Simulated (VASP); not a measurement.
Hf2S: single point with PBEsol

Crystal: Hf2S.

```
Hf S
1.0
     3.34653    0.00000    0.00000
    -1.67327    2.89818    0.00000
     0.17496    0.00000   11.66424
Hf S
4 2
Direct
  0.66495 0.33282 0.89861
  0.33213 0.66718 0.39861
  0.66787 0.33282 0.60139
  0.33505 0.66718 0.10139
  0.99969 0.99939 0.75000
  0.00031 0.00061 0.25000
```

This cell differs from its parent crystal: shear of c along a, cell held: +1.5 %, then relaxed in part.

| Property | Result |
| --- | --- |
| Program | VASP 6.6.1 |
| Task | single point |
| Functional | PBEsol |
| Potentials or basis | VASP PAW PBE potentials, release 64 (Hf_pv, S) |
| Cutoff | 520 eV |
| k mesh | 12 × 12 × 4 |
| Occupations | gaussian, width 0.1 eV |
| Spin | no spin polarisation |

* Pressure: -0.4 GPa
* Largest force: 0.008 eV/Å
* Band gap on the k mesh: zero (bands 26 and 27 overlap by 1.03 eV)

Forces in eV/Å, atoms in the order of the input:
```
Hf  -0.004  0.002 -0.007
Hf  -0.004 -0.002 -0.007
Hf   0.004  0.002  0.007
Hf   0.004 -0.002  0.007
S    0.000  0.001  0.000
S    0.000 -0.001  0.000
```

Stress tensor (GPa, compression positive):
```
-0.47  0.00 -1.57
 0.00 -0.42  0.00
-1.57  0.00 -0.37
```

Levels at points of the mesh, in eV from the Fermi level:
```
           k point  band 22  band 23  band 24  band 25  band 26  band 27  band 28  band 29  band 30  band 31
(0.00, 0.00, 0.00)    -3.08    -1.52    -0.14    -0.04     0.48     0.48     0.56     0.56     0.84     0.84
(0.50, 0.00, 0.00)    -2.44    -1.75    -1.31    -1.19    -0.71    -0.55     0.90     1.00     2.65     3.29
(0.00, 0.50, 0.00)    -2.44    -1.75    -1.31    -1.19    -0.71    -0.56     0.90     0.99     2.65     3.25
(0.00, 0.00, 0.50)    -3.41    -1.16    -1.16     0.41     0.41     0.41     0.41     1.42     1.42     1.61
(0.50, 0.00, 0.50)    -2.36    -1.77    -1.75    -1.00    -0.93     0.26     0.35     1.45     1.49     3.92
(0.00, 0.50, 0.50)    -2.37    -1.76    -1.76    -0.96    -0.96     0.30     0.30     1.47     1.47     3.95
```

Run time: 5.8 min on 1 thread of Intel(R) Xeon(R) 6975P-C (Granite Rapids) (shared host), peak memory 0.6 GiB.

Caveat: the cell differs from its parent crystal (shear of c along a, cell held: +1.5 %, then relaxed in part); the PAW data sets were made with another functional, which shifts forces and pressure a little; spin-orbit coupling is left out, which moves the levels of the heavy elements.
